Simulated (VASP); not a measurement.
# CsCl (Fm-3m) in VASP: notebook

CsCl is run at these levels: LDA, PBE, PBEsol; tasks: single point.

Everything below comes from runs of VASP 6.6.1. Logs are shortened: lines on timing, memory, paths and dates and some standing lists are left out, and cuts for length are marked.

## 1. The cell of the first run

Symmetry: Fm-3m, No. 225, cubic system. Conventional cell: a = 6.680 Å, b = 6.680 Å, c = 6.680 Å, α = 90.00°, β = 90.00°, γ = 90.00°. Within 4.4 Å of Cs (site symmetry m-3m) lie 6 Cl at 3.34 Å. Cl (site symmetry m-3m) has 6 Cs at 3.34 Å within 4.4 Å.

## 2. Single point, LDA, collinear spin, zero start

File INCAR:

```
PREC = Accurate ; ENCUT = 500
EDIFF = 1E-6 ; ISMEAR = 0
SIGMA = 0.1 ; LREAL = False
LASPH = True ; NELM = 200
ALGO = Normal ; ISIF = 2
LWAVE = False ; LCHARG = False
ISPIN = 2 ; MAGMOM = 0 0
LORBIT = 11 ; GGA = CA
NBANDS = 19 ; GGA_COMPAT = False
```

File KPOINTS:

```
Automatic mesh
0
Gamma
  2 2 2
```

File POSCAR:

```
CsCl
1.0
    0.0000000000      3.3397814695      3.3397814695
    3.3397814695      0.0000000000      3.3397814695
    3.3397814695      3.3397814695      0.0000000000
Cs Cl
1 1
Direct
    0.0000000000      0.0000000000      0.0000000000
    0.5000000000      0.5000000000      0.5000000000
```

Potentials or basis: VASP PAW LDA potentials, release 64 (Cs_sv, Cl).

The run is started by

```sh
cat potpaw_LDA.64/Cs_sv/POTCAR potpaw_LDA.64/Cl/POTCAR > POTCAR
mpirun -np 1 vasp_std > vasp.out
```

OUTCAR:

```text
PREC = Accurate
   ENCUT = 500
   EDIFF = 1E-6
   ISMEAR = 0
   LREAL = False
   LASPH = True
   NELM = 200
   ISIF = 2
   ISPIN = 2
   LORBIT = 11
   GGA = CA

 ion  position               nearest neighbor table
   1  0.000  0.000  0.000-
   2  0.500  0.500  0.500-

  LATTYP: Found a face centered cubic cell.
 ALAT       =     6.6795629390

  Lattice vectors:

 A1 = (   0.0000000000,   3.3397814695,   3.3397814695)
 A2 = (   3.3397814695,   0.0000000000,   3.3397814695)
 A3 = (   3.3397814695,   3.3397814695,   0.0000000000)

Analysis of symmetry for initial positions (statically):
=====================================================================
 Subroutine PRICEL returns:
 Original cell was already a primitive cell.

 Routine SETGRP: Setting up the symmetry group for a
 face centered cubic supercell.

 Subroutine GETGRP returns: Found 48 space group operations
 (whereof 48 operations were pure point group operations)
 out of a pool of 48 trial point group operations.

The static configuration has the point symmetry O_h .

Analysis of symmetry for dynamics (positions and initial velocities):
=====================================================================
 Subroutine PRICEL returns:
 Original cell was already a primitive cell.

 Routine SETGRP: Setting up the symmetry group for a
 face centered cubic supercell.

 Subroutine GETGRP returns: Found 48 space group operations
 (whereof 48 operations were pure point group operations)
 out of a pool of 48 trial point group operations.

The dynamic configuration has the point symmetry O_h .

Analysis of structural, dynamic, and magnetic symmetry:
=====================================================================
 Subroutine PRICEL returns:
 Original cell was already a primitive cell.

 Routine SETGRP: Setting up the symmetry group for a
 face centered cubic supercell.

 Subroutine GETGRP returns: Found 48 space group operations
 (whereof 48 operations were pure point group operations)
 out of a pool of 48 trial point group operations.

The overall configuration has the point symmetry O_h .

 Subroutine INISYM returns: Found 48 space group operations
 (whereof 48 operations are pure point group operations),
 and found     1 'primitive' translations

----------------------------------------------------------------------------------------

                                     Primitive cell

  volume of cell :      74.5048

  direct lattice vectors                    reciprocal lattice vectors
     0.000000000  3.339781470  3.339781470    -0.149710394  0.149710394  0.149710394
     3.339781470  0.000000000  3.339781470     0.149710394 -0.149710394  0.149710394
     3.339781470  3.339781470  0.000000000     0.149710394  0.149710394 -0.149710394

  length of vectors
     4.723164250  4.723164250  4.723164250     0.259306009  0.259306009  0.259306009

  position of ions in fractional coordinates (direct lattice)
     0.000000000  0.000000000  0.000000000
     0.500000000  0.500000000  0.500000000

  ion indices of the primitive-cell ions
   primitive index   ion index
                 1           1
                 2           2

----------------------------------------------------------------------------------------

 KPOINTS: Automatic mesh

Automatic generation of k-mesh.
 Grid dimensions read from file:
 generate k-points for:    2    2    2

 Generating k-lattice:

  Cartesian coordinates                     Fractional coordinates (reciprocal lattice)
    -0.074855197  0.074855197  0.074855197     0.500000000  0.000000000  0.000000000
     0.074855197 -0.074855197  0.074855197     0.000000000  0.500000000  0.000000000
     0.074855197  0.074855197 -0.074855197     0.000000000  0.000000000  0.500000000

  Length of vectors
     0.129653004  0.129653004  0.129653004

  Shift w.r.t. Gamma in fractional coordinates (k-lattice)
     0.000000000  0.000000000  0.000000000

 Subroutine IBZKPT returns following result:
 ===========================================

 Found      3 irreducible k-points:

 Following reciprocal coordinates:
            Coordinates               Weight
  0.000000  0.000000  0.000000      1.000000
  0.500000  0.000000  0.000000      4.000000
  0.500000  0.500000  0.000000      3.000000
   k-points           NKPTS =      3   k-points in BZ     NKDIM =      3   number of bands    NBANDS=     19
   number of dos      NEDOS =    301   number of ions     NIONS =      2
   total plane-waves  NPLWV =  46656
   dimension x,y,z NGX =    36 NGY =   36 NGZ =   36
   dimension x,y,z NGXF=    72 NGYF=   72 NGZF=   72
   ions per type =               1   1
   NGX,Y,Z   is equivalent  to a cutoff of  12.67, 12.67, 12.67 a.u.
   NGXF,Y,Z  is equivalent  to a cutoff of  25.34, 25.34, 25.34 a.u.
 SYSTEM =  unknown system
   PREC   = accura    normal or accurate (medium, high low for compatibility)
   ISTART =      0    job   : 0-new  1-cont  2-samecut
   ICHARG =      2    charge: 1-file 2-atom 10-const
   ISPIN  =      2    spin polarized calculation?
   LNONCOLLINEAR =      F non collinear calculations
   LSORBIT =      F    spin-orbit coupling
   LASPH  =      T    aspherical Exc in radial PAW
   ENCUT  =  500.0 eV  36.75 Ry    6.06 a.u.   8.61  8.61  8.61*2*pi/ulx,y,z
   NELM   =    200;   NELMIN=  2; NELMDL= -5     # of ELM steps
   EDIFF  = 0.1E-05   stopping-criterion for ELM
   LREAL  =      F    real-space projection
   EDIFFG = 0.1E-04   stopping-criterion for IOM
   NSW    =      0    number of steps for IOM
   IBRION =     -1    ionic relax: 0-MD 1-quasi-New 2-CG
   NFREE  =      0    steps in history (QN), initial steepest desc. (CG)
   ISIF   =      2    stress and relaxation
   ISYM   =      2    0-nonsym 1-usesym 2-fastsym
   POTIM  = 0.5000    time-step for ionic-motion
   TEBEG  =    0.0;   TEEND  =   0.0 temperature during run
   PSTRESS=    0.0 pullay stress
   NELECT =      16.0000    total number of electrons
   NUPDOWN=      -1.0000    fix difference up-down
   EMIN   =  10.00;   EMAX   =-10.00  energy-range for DOS
   EFERMI =   0.00;   METHOD = LEGACY
   ISMEAR =     0;   SIGMA  =   0.10  broadening in eV -4-tet -1-fermi 0-gaus
   EFERMI_NEDOS =   21; number of points for ismear=-14 and -15
   IALGO  =     38    algorithm
   IMIX   =      4    mixing-type and parameters
     AMIX     =   0.40;   BMIX     =  1.00
     AMIX_MAG =   1.60;   BMIX_MAG =  1.00
  volume/ion in A,a.u.               =      37.25       251.39
  Fermi-wavevector in a.u.,A,eV,Ry     =   0.980363  1.852617 13.076709  0.961111
  Thomas-Fermi vector in A             =   2.111287
   LORBIT       =     11    0 simple, 1 ext, 2 COOP (PROOUT), +10 PAW based schemes
   GGA     = CA    functional components
   LHFCALC =     F    Hartree Fock is set to
   AEXX    =    0.0000 exact exchange contribution
   IVDW    =     0    specifies the selected vdW correction
   LEPSILON=     F    determine dielectric tensor
   LRPA    =     F    only Hartree local field effects (RPA)
 spin polarized calculation
 Gauss-broadening in eV      SIGMA  =   0.10
  energy-cutoff  :      500.00
  volume of cell :       74.50
 maximum number of plane-waves:      1917
 NGX is ok and might be reduce to    36
   NGX = 17   NGY = 17   NGZ = 17

 number of electron      15.9999998 magnetization      -0.0000000

 number of electron      15.9999998 magnetization       0.0000000

 Free energy of the ion-electron system (eV)
  ---------------------------------------------------
  ext. energy  EPLUGINS =         0.00000000
  ---------------------------------------------------
  free energy    TOTEN  =        -7.21438728 eV

  energy without entropy =       -7.21438728  energy(sigma->0) =       -7.21438728

 E-fermi :  -0.4344     XC(G=0):  -8.2164

 val. band max:       -0.9416938216   @ k =   0.5000   0.5000   0.0000
 cond. band min:       3.8141030129   @ k =   0.0000   0.0000   0.0000
 fundamental gap:      4.7557968345
 Fermi energy:        -0.4343851325

 spin component 1

 k-point     1 :       0.0000    0.0000    0.0000
  band No.  band energies     occupation
      1     -19.7564      1.00000
      2     -12.9729      1.00000
      3      -6.4404      1.00000
      4      -6.4404      1.00000
      5      -6.4404      1.00000
      6      -1.1163      1.00000
[... 11 lines left out ...]
     18      15.8565      0.00000
     19      16.4794      0.00000

 k-point     2 :       0.5000    0.0000    0.0000
  band No.  band energies     occupation
      1     -19.6821      1.00000
      2     -13.1120      1.00000
      3      -6.5762      1.00000
      4      -6.4477      1.00000
      5      -6.4477      1.00000
      6      -1.9993      1.00000
[... 11 lines left out ...]
     18      12.2326      0.00000
     19      13.0981      0.00000

 k-point     3 :       0.5000    0.5000    0.0000
  band No.  band energies     occupation
      1     -19.6658      1.00000
      2     -13.0066      1.00000
      3      -7.1636      1.00000
      4      -6.7305      1.00000
      5      -6.7305      1.00000
      6      -1.0198      1.00000
[... 11 lines left out ...]
     18      13.2310      0.00000
     19      13.2310      0.00000
 Fermi energy:        -0.4343851325

 spin component 2

 k-point     1 :       0.0000    0.0000    0.0000
  band No.  band energies     occupation
      1     -19.7563      1.00000
      2     -12.9729      1.00000
      3      -6.4404      1.00000
      4      -6.4404      1.00000
      5      -6.4404      1.00000
      6      -1.1163      1.00000
[... 11 lines left out ...]
     18      15.8563      0.00000
     19      16.4794      0.00000

 k-point     2 :       0.5000    0.0000    0.0000
  band No.  band energies     occupation
      1     -19.6821      1.00000
      2     -13.1120      1.00000
      3      -6.5762      1.00000
      4      -6.4477      1.00000
      5      -6.4477      1.00000
      6      -1.9993      1.00000
[... 11 lines left out ...]
     18      12.2326      0.00000
     19      13.0981      0.00000

 k-point     3 :       0.5000    0.5000    0.0000
  band No.  band energies     occupation
      1     -19.6658      1.00000
      2     -13.0066      1.00000
      3      -7.1636      1.00000
      4      -6.7305      1.00000
      5      -6.7305      1.00000
      6      -1.0198      1.00000
[... 11 lines left out ...]
     18      13.2310      0.00000
     19      13.2310      0.00000

------------------------ aborting loop because EDIFF is reached ----------------------------------------

  FORCE on cell =-STRESS in cart. coord.  units (eV):
  Direction    XX          YY          ZZ          XY          YZ          ZX
  --------------------------------------------------------------------------------------
  -------------------------------------------------------------------------------------
  Total        0.3684785      0.3684785      0.3684785      0.0000000     -0.0000000      0.0000000
  in kB        7.9238925      7.9238925      7.9238925      0.0000000     -0.0000000      0.0000000
  external PRESSURE =       7.9238925 kB  Pullay stress =       0.0000000 kB

 VOLUME and BASIS-vectors are now :
 -----------------------------------------------------------------------------
  energy-cutoff  :      500.00
  volume of cell :       74.50
      direct lattice vectors                 reciprocal lattice vectors
     0.000000000  3.339781470  3.339781470    -0.149710394  0.149710394  0.149710394
     3.339781470  0.000000000  3.339781470     0.149710394 -0.149710394  0.149710394
     3.339781470  3.339781470  0.000000000     0.149710394  0.149710394 -0.149710394

 POSITION                                       TOTAL-FORCE (eV/Angst)
 -----------------------------------------------------------------------------------
      0.00000      0.00000      0.00000        -0.000000      0.000000     -0.000000
      3.33978      3.33978      3.33978         0.000000     -0.000000      0.000000
 -----------------------------------------------------------------------------------
    total drift:                                0.000000      0.000000      0.000000

  FREE ENERGIE OF THE ION-ELECTRON SYSTEM (eV)
  ---------------------------------------------------
  free  energy   TOTEN  =        -7.2143872775 eV

  energy  without entropy=       -7.2143872775  energy(sigma->0) =       -7.21438728

 total charge

# of ion       s       p       d       tot
------------------------------------------
    1        1.831   4.692   0.042   6.565
    2        1.587   3.545   0.000   5.131
--------------------------------------------------
tot          3.418   8.236   0.042  11.696

 magnetization (x)

# of ion       s       p       d       tot
------------------------------------------
    1        0.000  -0.000  -0.000  -0.000
    2        0.000   0.000   0.000   0.000
--------------------------------------------------
tot          0.000   0.000  -0.000   0.000
```

Wall time 5.8 s (1 thread of Intel Xeon 6975P-C (Granite Rapids), shared host); peak memory 0.18 GiB.

Results:

```
Free energy                                           : -7.2144 eV
Pressure                                              : 0.8 GPa
Band gap on the k mesh                                : 4.76 eV, indirect (least direct gap 4.86 eV)
Net moment                                            : 0.00 μB per cell
Valence electrons inside the program's atomic spheres : Cs 6.57; Cl 5.13
```

Caveat: the k points lie up to 0.81 Å⁻¹ apart; spin-orbit coupling is left out, which moves the levels of the heavy elements. A k mesh can miss the band edges.

## 3. Single point, PBE

This run uses another cell than the first one, of 43.12 Å³/atom, 1.157 times its volume.

File INCAR:

```
PREC = Accurate ; ENCUT = 500
EDIFF = 1E-6 ; ISMEAR = 0
SIGMA = 0.01 ; LREAL = False
LASPH = True ; NELM = 120
ALGO = Normal ; ISIF = 2
LWAVE = False ; LCHARG = False
GGA = PE ; NBANDS = 15
ISYM = 0 ; GGA_COMPAT = False
```

File KPOINTS:

```
Automatic mesh
0
Gamma
  2 4 1
```

File POSCAR:

```
CsCl
1.0
    0.0000000000      3.5065508129      3.5065508129
    3.5065508129      0.0000000000      3.5065508129
    3.5065508129      3.5065508129      0.0000000000
Cs Cl
1 1
Direct
    0.8550000000      0.7570000000      0.4140000000
    1.3550000000      1.2570000000      0.9140000000
```

Potentials or basis: VASP PAW PBE potentials, release 64 (Cs_sv, Cl).

The run is started by

```sh
cat potpaw_PBE.64/Cs_sv/POTCAR potpaw_PBE.64/Cl/POTCAR > POTCAR
mpirun -np 1 vasp_std > vasp.out
```

Wall time 6.5 s (1 thread of Intel Xeon 6975P-C (Granite Rapids), shared host); peak memory 0.19 GiB.

The run converged, but its numbers aren't listed here, since they failed a check.

Caveat: the k points lie up to 1.55 Å⁻¹ apart; spin-orbit coupling is left out, which moves the levels of the heavy elements.

(Continued in part 2 of 2.)
